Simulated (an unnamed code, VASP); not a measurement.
# Two plane-wave programs on Os

```
CELL_PARAMETERS angstrom
-0.05257 1.94372 1.93769
1.94827 -0.03762 1.92274
1.91985 1.90035 -0.00920
ATOMIC_POSITIONS crystal
Os 0.00030 0.00451 0.98087
```

Change from the starting cell: cell strained at random at fixed volume.

Alike in both runs: functional PBEsol; dispersion D3(BJ); k mesh 9 × 9 × 9; occupations fermi-dirac, width 0.05 eV; no spin polarisation; Hubbard terms Os d U = 3.0 eV.

```csv
,VASP,unnamed code
version,VASP 6.6.1,unnamed code
potentials or method,"VASP PAW PBE potentials, release 64 (Os_sv_GW)",unnamed-code PAW earlier set
plane-wave cutoff (eV),560,480
valence electrons in the cell,16,16
task,single point,electrostatic potential
```

|  | VASP | unnamed code | unnamed code less VASP |
| --- | --- | --- | --- |
| gap on the k mesh at the Fermi level (eV) | none | none | - |
| pressure (GPa) | -28.6 | -37.1 | -8.47 |
| traceless stress, the component that is largest in VASP (GPa) | 12.26 | 12.06 | -0.193 |

VASP's potentials were made for PBE, not for PBEsol, and the unnamed code warns of the same on its side. The programs project onto different local orbitals, so the same U acts differently, and such runs can settle in different states. A gap of «none» marks a metal or a gap that the smearing closes. The pressures are high and differ by over a tenth, so treat them with care.

Spin-orbit coupling is off throughout. Noted on the unnamed code's run: the cell as given lies far from equilibrium.

Cost of the runs:

|  | VASP | unnamed code |
| --- | --- | --- |
| wall time | not given | 2.2 s |
| run on | 1 core | 1 thread |
| processor | Intel Xeon Platinum 8375C (Ice Lake) | AMD EPYC 9B45 (Zen 5) |
| launch command | `mpirun -np 1 vasp_std > vasp.out` | `dft run input.yaml --threads 1 --pin off --max-ram 2560MiB --backend cpu --events-out ev --progress --plain --runs-dir out` |

Each run was timed once on a host shared with other jobs, which can slow it. A time includes anything else that the run computed. The unnamed code was a development build.
